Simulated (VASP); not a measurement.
Hf:

```xyz
3
Lattice="4.9163 0.0000 0.0000 -2.4581 4.2576 0.0000 0.0000 0.0000 3.3579" Properties=species:S:1:pos:R:3 pbc="T T T"
Hf    0.0000    0.0000    0.0000
Hf    2.4581    1.4192    0.7326
Hf    0.0000    2.8384    2.6252
```

| Quantity | Value |
| --- | --- |
| Program | VASP 6.6.1 |
| Task | relaxation of cell and atoms |
| Functional | PBE |
| Potentials or basis | VASP PAW PBE potentials, release 64 (Hf_pv) |
| Cutoff | 600 eV |
| k mesh | 6 × 6 × 6 |
| Occupations | gaussian, width 0.1 eV |
| Spin | no spin polarisation |

At the start: pressure -2.4 GPa; volume 23.43 Å³/atom.

**Question.** Where does the relaxation end?

**Answer.** Over 15 steps the energy falls by 138.4 meV/atom and the volume is 22.23 Å³/atom (-5.1 %); space group P-3m1 (No. 164, to 0.1 Å) before, Im-3m (No. 229, to 0.1 Å).

The path:
```csv
step,energy change (eV),largest force (eV/Å),pressure (GPa),volume (Å³)
1,0.0000,0.9858,-2.39,70.29
2,-0.2674,0.7317,1.46,66.63
3,-0.2746,0.6969,2.38,65.96
4,-0.3214,0.4216,-1.84,68.53
5,-0.3214,0.4281,-1.78,68.47
6,-0.3674,0.2869,-0.86,67.60
7,-0.3990,0.0934,1.01,66.13
8,-0.3991,0.0846,1.18,66.03
9,-0.4074,0.0431,-1.15,67.51
10,-0.4078,0.0527,-0.70,67.25
11,-0.4138,0.0331,-0.45,67.04
12,-0.4142,0.0252,-0.38,66.97
13,-0.4140,0.0164,0.76,66.20
14,-0.4149,0.0221,0.16,66.60
15,-0.4152,0.0142,0.01,66.70
```

Final structure:
```xyz
3
Lattice="5.0183 0.0000 0.0000 -2.5092 4.3460 0.0000 0.0000 0.0000 3.0583" Properties=species:S:1:pos:R:3 pbc="T T T"
Hf    0.0000    0.0000    3.0583
Hf    2.5092    1.4487    0.9983
Hf    0.0000    2.8973    2.0600
```

Cost: the PBE cell relaxation behind this (3 atoms in its input) took 11 min of wall time on one MPI rank of Intel Xeon Platinum 8259CL (Skylake/Cascade Lake). Launch command: `mpirun -np 1 vasp_std > vasp.out`. The host was shared with other jobs, which can slow a run.
